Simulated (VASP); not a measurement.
# SnS2 (P-3m1) in VASP: further runs, part 2 of 2

VASP 6.6.1. Earlier steps stand in the parts before.

### Step 4. Single point, HSE06 (epitaxial xy strain +3.0%)

File POSCAR:

```
SnS2
1.0
    3.7705774507      0.0000000000      0.0000000000
   -1.8852887254      3.2654158593      0.0000000000
    0.0000000000      0.0000000000      5.8084679175
Sn S
1 2
Direct
    0.0000000000      0.0000000000      0.0000000000
    0.3333333333      0.6666666667      0.2454616151
    0.6666666667      0.3333333333      0.7545383849
```

File INCAR.step1:

```
SYSTEM = SnS2
ALGO     = Normal         ! electronic algorithm
EDIFF    = 1E-5           ! SCF threshold, eV
ENCUT    = 400            ! plane-wave cutoff, eV
GGA      = PE             ! functional
GGA_COMPAT= .False.      
ISIF     = 2              ! what is computed and relaxed
ISMEAR   = 0              ! smearing method
KPAR     = 4            
LASPH    = .True.         ! aspherical terms in the spheres
LCHARG   = .False.        ! write CHGCAR
LREAL    = .False.        ! projectors in reciprocal space
LWAVE    = .True.         ! write WAVECAR
NBANDS   = 20             ! bands
NELM     = 120            ! most SCF steps
PREC     = Accurate       ! precision mode
SIGMA    = 0.01           ! smearing width, eV
```

File INCAR.step2:

```
SYSTEM = SnS2
ALGO     = Normal         ! electronic algorithm
EDIFF    = 1E-6           ! SCF threshold, eV
ENCUT    = 400            ! plane-wave cutoff, eV
GGA      = PE             ! functional
GGA_COMPAT= .False.      
HFSCREEN = 0.2079         ! screening, 1/A
ISIF     = 2              ! what is computed and relaxed
ISMEAR   = 0              ! smearing method
ISTART   = 1            
KPAR     = 4            
LASPH    = .True.         ! aspherical terms in the spheres
LCHARG   = .False.        ! write CHGCAR
LHFCALC  = .True.         ! exact exchange
LREAL    = .False.        ! projectors in reciprocal space
LWAVE    = .False.        ! write WAVECAR
NBANDS   = 20             ! bands
NELM     = 120            ! most SCF steps
PREC     = Accurate       ! precision mode
PRECFOCK = Normal       
SIGMA    = 0.01           ! smearing width, eV
```

File KPOINTS:

```
k-points
0
Gamma
  6 6 4
  0 0 0
```

Potentials or basis: VASP PAW PBE potentials, release 64 (Sn_d, S).

Launch:

```bash
$ cat potpaw_PBE.64/Sn_d/POTCAR potpaw_PBE.64/S/POTCAR > POTCAR
$ cp INCAR.step1 INCAR
$ mpirun -np 4 vasp_std > vasp.out
$ cp INCAR.step2 INCAR
$ mpirun -np 4 vasp_std > vasp.out
```

OUTCAR:

```text
SYSTEM = SnS2
   EDIFF = 1E-6
   ENCUT = 400
   GGA = PE
   HFSCREEN = 0.2079
   ISIF = 2
   ISMEAR = 0
   ISTART = 1
   LASPH = .True.
   LHFCALC = .True.
   LREAL = .False.
   NELM = 120
   PREC = Accurate
   PRECFOCK = Normal

 ion  position               nearest neighbor table
   1  0.000  0.000  0.000-   2 2.60   3 2.60   3 2.60   2 2.60   3 2.60   2 2.60
   2  0.333  0.667  0.245-   1 2.60   1 2.60   1 2.60
   3  0.667  0.333  0.755-   1 2.60   1 2.60   1 2.60

  LATTYP: Found a hexagonal cell.
 ALAT       =     3.7705774507
[... 752 lines left out ...]

  FORCE on cell =-STRESS in cart. coord.  units (eV):
  Direction    XX          YY          ZZ          XY          YZ          ZX
  --------------------------------------------------------------------------------------
  -------------------------------------------------------------------------------------
  Total       -2.0639321     -2.0639321     -0.0885842      0.0000000      0.0000000      0.0000000
  in kB      -46.2378930    -46.2378930     -1.9845347      0.0000000      0.0000000      0.0000000
  external PRESSURE =     -31.4867735 kB  Pullay stress =       0.0000000 kB

 VOLUME and BASIS-vectors are now :
 -----------------------------------------------------------------------------
  energy-cutoff  :      400.00
  volume of cell :       71.52
      direct lattice vectors                 reciprocal lattice vectors
     3.770577451  0.000000000  0.000000000     0.265211367  0.153119854  0.000000000
    -1.885288725  3.265415859  0.000000000     0.000000000  0.306239708  0.000000000
     0.000000000  0.000000000  5.808467917     0.000000000  0.000000000  0.172162438

 POSITION                                       TOTAL-FORCE (eV/Angst)
 -----------------------------------------------------------------------------------
      0.00000      0.00000      0.00000        -0.000000     -0.000000     -0.000000
     -0.00000      2.17694      1.42576        -0.000000      0.000000     -0.276913
      1.88529      1.08847      4.38271         0.000000     -0.000000      0.276913
 -----------------------------------------------------------------------------------
    total drift:                               -0.000001     -0.000000      0.000002

  FREE ENERGIE OF THE ION-ELECTRON SYSTEM (eV)
  ---------------------------------------------------
  free  energy   TOTEN  =       -16.1276171384 eV

  energy  without entropy=      -16.1276171384  energy(sigma->0) =      -16.12761714
```

OUTCAR.step1:

```text
SYSTEM = SnS2
   EDIFF = 1E-5
   ENCUT = 400
   GGA = PE
   ISIF = 2
   ISMEAR = 0
[... 776 lines left out ...]
      0.00000      0.00000      0.00000        -0.000000      0.000000      0.000000
     -0.00000      2.17694      1.42576         0.000000     -0.000000      0.183759
      1.88529      1.08847      4.38271        -0.000000      0.000000     -0.183759
 -----------------------------------------------------------------------------------
    total drift:                                0.000000      0.000000     -0.000000

  FREE ENERGIE OF THE ION-ELECTRON SYSTEM (eV)
  ---------------------------------------------------
  free  energy   TOTEN  =       -13.1533575675 eV

  energy  without entropy=      -13.1533575675  energy(sigma->0) =      -13.15335757
```

Wall time 32 min (4 MPI ranks of Oxide Virtual Turin-like, shared host); peak memory 0.26 GiB.

Results:

```yaml
Free_energy: -16.1276 eV
Pressure: -3.1 GPa
Largest_force: 0.277 eV/Å
Band_gap_on_the_k_mesh: 2.02 eV (least direct gap 2.10 eV)
```

Forces on the atoms (eV/Å):
```
Sn   0.000  0.000  0.000
S    0.000  0.000 -0.277
S    0.000  0.000  0.277
```

Stress tensor (GPa, compression positive):
```
-4.62  0.00  0.00
 0.00 -4.62  0.00
 0.00  0.00 -0.20
```

Levels at points of the mesh, in eV from the valence-band top:
| k point | band 9 | band 10 | band 11 | band 12 | band 13 | band 14 | band 15 | band 16 | band 17 | band 18 |
| --- | --- | --- | --- | --- | --- | --- | --- | --- | --- | --- |
| (0.00, 0.00, 0.00) | -1.08 | -1.08 | -0.77 | -0.77 | 0.00 | 2.10 | 4.00 | 5.99 | 5.99 | 10.15 |
| (0.50, 0.00, 0.00) | -4.61 | -3.06 | -2.90 | -1.09 | -0.52 | 2.16 | 5.19 | 6.91 | 7.02 | 8.98 |
| (0.00, 0.00, 0.50) | -1.93 | -1.17 | -1.17 | -0.63 | -0.63 | 3.23 | 4.08 | 5.68 | 5.68 | 9.64 |
| (0.50, 0.00, 0.50) | -5.12 | -2.88 | -1.94 | -0.92 | -0.90 | 2.13 | 5.47 | 6.74 | 7.52 | 7.91 |

Caveat: the cell differs from its parent crystal (epitaxial xy strain +3.0%); the cell stands under tension; the PAW data sets were made with another functional, which shifts forces and pressure a little; spin-orbit coupling is left out, which moves the levels of the heavy elements; this functional lacks dispersion, which binds layers or chains, so the pressure and a relaxed spacing across them are unreliable. A k mesh can miss the band edges.

### Step 5. The runs side by side

```csv
level,spin,cell,k mesh,cutoff (eV),grid for exact exchange (PRECFOCK),share of exact exchange,screening parameter,gap on the mesh (eV),pressure (GPa),largest force (eV/Å)
HSE06,off,"a = 3.807, b = 3.807, c = 5.748 Å, angles 90.0, 90.0, 120.0°, 3 atoms, atomic positions A",6 × 6 × 4,400,Normal,0.25,0.2079 1/Å,1.81,-3.9,0.28
r2SCAN,"non-collinear, zero start, SOC","a = 3.624, b = 3.624, c = 6.012 Å, angles 90.0, 90.0, 120.0°, 3 atoms, atomic positions A",12 × 12 × 4,550,-,-,-,-,1.9,0.04
HSE06,off,"a = 3.771, b = 3.771, c = 5.808 Å, angles 90.0, 90.0, 120.0°, 3 atoms, atomic positions B",6 × 6 × 4,400,Normal,0.25,0.2079 1/Å,2.02,-3.1,0.28
```

Alike in all rows: task single point; potentials or basis VASP PAW PBE potentials, release 64 (Sn_d, S); smearing gaussian 0.01 eV.

Caveats: the PAW data sets were made with another functional, which shifts forces and pressure a little; spin-orbit coupling is left out, which moves the levels of the heavy elements (at least some runs); this functional lacks dispersion, which binds layers or chains, so the pressure and a relaxed spacing across them are unreliable (at least some runs); the stress differs along the axes, from -6 to -0 GPa (at least some runs); the cell stands under tension (at least some runs).

Total energies depend on the potentials used, so only differences within one code and one set of settings carry meaning.
